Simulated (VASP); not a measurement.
A run of VASP 6.6.1 is set up as follows.

File INCAR:

```
PREC = Accurate
ENCUT = 600
EDIFF = 1E-6
ISMEAR = 0
SIGMA = 0.1
LREAL = F
LASPH = T
NELM = 120
ALGO = Normal
ISIF = 2
LWAVE = F
LCHARG = F
NBANDS = 14
GGA_COMPAT = F
```

The input KPOINTS:

```
regular mesh
0
Gamma
  16 16 16
```

POSCAR

```
HfN
1.0
    0.0000000000      2.2341135812      2.2341135812
    2.2341135812      0.0000000000      2.2341135812
    2.2341135812      2.2341135812      0.0000000000
Hf N
1 1
Direct
    0.0000000000      0.0000000000      0.0000000000
    0.5000000000      0.5000000000      0.5000000000
```

Potentials or basis: VASP PAW LDA potentials, release 64 (Hf_pv, N).

Command:

```console
$ cat potpaw_LDA.64/Hf_pv/POTCAR potpaw_LDA.64/N/POTCAR > POTCAR
$ mpirun -np 1 vasp_std > vasp.out
```

(1) Estimate the band gap on the k mesh.

(2) What does it give for the pressure?

Answers

(1) zero (an odd number of electrons rules out a gap without spin polarisation).

(2) -1.3 GPa.

Caveat: spin-orbit coupling is left out, which moves the levels of the heavy elements; an odd number of electrons without spin polarisation forces a metal; a magnetic or distorted state may lie lower.

Timing: the LDA single point behind this (2 atoms in its input) took 56 s (wall time) on one MPI rank of Intel Xeon 8481C. The host was shared with other jobs.
